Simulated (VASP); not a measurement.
A run of VASP 6.6.1 is set up as follows.

File INCAR:

```
PREC = Accurate
ENCUT = 600
EDIFF = 1E-6
ISMEAR = 0
SIGMA = 0.01
LREAL = False
LASPH = True
NELM = 120
ALGO = Normal
ISIF = 2
LWAVE = False
LCHARG = True
GGA = PE
LELF = True
LVHAR = True
NBANDS = 16
GGA_COMPAT = False
```

The input KPOINTS:

```
regular mesh
0
Gamma
  8 8 8
```

Contents of POSCAR:

```
SiC3
1.0
    1.4154339597      0.8172011777      4.6700734294
   -1.4154339597      0.8172011777      4.6700734294
    0.0000000000     -1.6344023553      4.6700734294
C Si
3 1
Direct
    1.0082378924      0.0082378924      0.0082378924
    0.4889604674      0.4889604674      0.4889604674
    0.3791724034      0.3791724034      0.3791724034
    0.8736292368      0.8736292368      0.8736292368
```

Potentials or basis: VASP PAW PBE potentials, release 64 (C, Si).

Command:

```console
$ cat potpaw_PBE.64/C/POTCAR potpaw_PBE.64/Si/POTCAR > POTCAR
$ mpirun -np 1 vasp_std > vasp.out
```

Estimate the largest force.

0.307 eV/Å.

Predict the pressure.

3.1 GPa.

What does it give for the band gap on the k mesh?

1.59 eV (least direct gap 3.20 eV).

Stress tensor (GPa, compression positive):
```
2.89 0.00 0.00
0.00 2.89 0.00
0.00 0.00 3.64
```

Caveat: the cell stands under pressure. A k mesh can miss the band edges.

Cost: the PBE single point behind this (4 atoms in its input) took 2.3 min on one MPI rank of AMD EPYC 7R13. The host was shared with other jobs.
